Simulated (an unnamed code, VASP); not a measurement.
**Ga2O3: VASP beside the unnamed code**

Contents of INCAR:

```
PREC = Accurate
ENCUT = 600
EDIFF = 1E-6
ISMEAR = 0
SIGMA = 0.01
LREAL = F
LASPH = T
NELM = 80
ALGO = Normal
ISIF = 3
LWAVE = F
LCHARG = F
GGA = CA
IBRION = 2
NSW = 80
EDIFFG = -0.002
```

KPOINTS

```
Automatic mesh
0
Gamma
  6 6 4
```

The input POSCAR:

```
Ga2O3
1.0
    6.1070000000     -1.5185500000      0.0000000000
    6.1070000000      1.5185500000      0.0000000000
   -1.3859888959      0.0000000000      5.6300087380
Ga O
4 6
Direct
    0.0905000000      0.0905000000      0.7946000000
    0.9095000000      0.9095000000      0.2054000000
    0.6586600000      0.6586600000      0.3140200000
    0.3413400000      0.3413400000      0.6859800000
    0.1645000000      0.1645000000      0.1098000000
    0.8355000000      0.8355000000      0.8902000000
    0.1733000000      0.1733000000      0.5632000000
    0.8267000000      0.8267000000      0.4368000000
    0.4959000000      0.4959000000      0.2566000000
    0.5041000000      0.5041000000      0.7434000000
```

Input for the unnamed code:

```yaml
crystal:
  lattice:
    - [6.107, -1.51855, 0.0]
    - [6.107, 1.51855, 0.0]
    - [-1.3859888959, 0.0, 5.630008738]
  atoms:
    - { symbol: Ga, position: [0.0905, 0.0905, 0.7946] }
    - { symbol: Ga, position: [0.9095, 0.9095, 0.2054] }
    - { symbol: Ga, position: [0.65866, 0.65866, 0.31402] }
    - { symbol: Ga, position: [0.34134, 0.34134, 0.68598] }
    - { symbol: O, position: [0.1645, 0.1645, 0.1098] }
    - { symbol: O, position: [0.8355, 0.8355, 0.8902] }
    - { symbol: O, position: [0.1733, 0.1733, 0.5632] }
    - { symbol: O, position: [0.8267, 0.8267, 0.4368] }
    - { symbol: O, position: [0.4959, 0.4959, 0.2566] }
    - { symbol: O, position: [0.5041, 0.5041, 0.7434] }
scf:
  occupations: { method: fixed }
output:
  forces: true
  stress: true
hamiltonian:
  xc: lda
kpoints:
  mp_grid: { grid: [6, 6, 4] }
relax:
  f_tol: 0.002
  cell: { stress_tol: 0.02 }
```

Alike in both runs: task relaxation of cell and atoms; functional LDA; k mesh 6 × 6 × 4; no spin polarisation.

|  | VASP | unnamed code |
| --- | --- | --- |
| version | VASP 6.6.1 | unnamed code |
| potentials or method | VASP PAW LDA potentials, release 64 (Ga_d, O) | scalar-relativistic, plane waves, PAW |
| plane-wave cutoff (eV) | 600 | 420 |
| occupations | gaussian, width 0.01 eV | fixed |
| valence electrons in the cell | 88 | 88 |

```csv
,VASP,unnamed code,unnamed code less VASP
relaxed volume (Å³/atom),10.29,10.22,-0.065
relaxed length of the cell vector where the two differ most in proportion (Å),5.764,5.751,-0.0130
```

LDA's correlation is that of Perdew and Zunger in VASP and of Perdew and Wang (1992) in the unnamed code.

Run times:

- unnamed code: 16 s of wall time on 8 threads of an Arm Neoverse V2, started by `dft run input.yaml --threads 8 --pin off --max-ram 20480MiB --backend cpu --events-out ev --progress --plain --runs-dir out`.

Each run was timed once on a shared host, so it is rough. The unnamed code's time covers its whole relaxation, of 9 steps. The unnamed code was a development build.
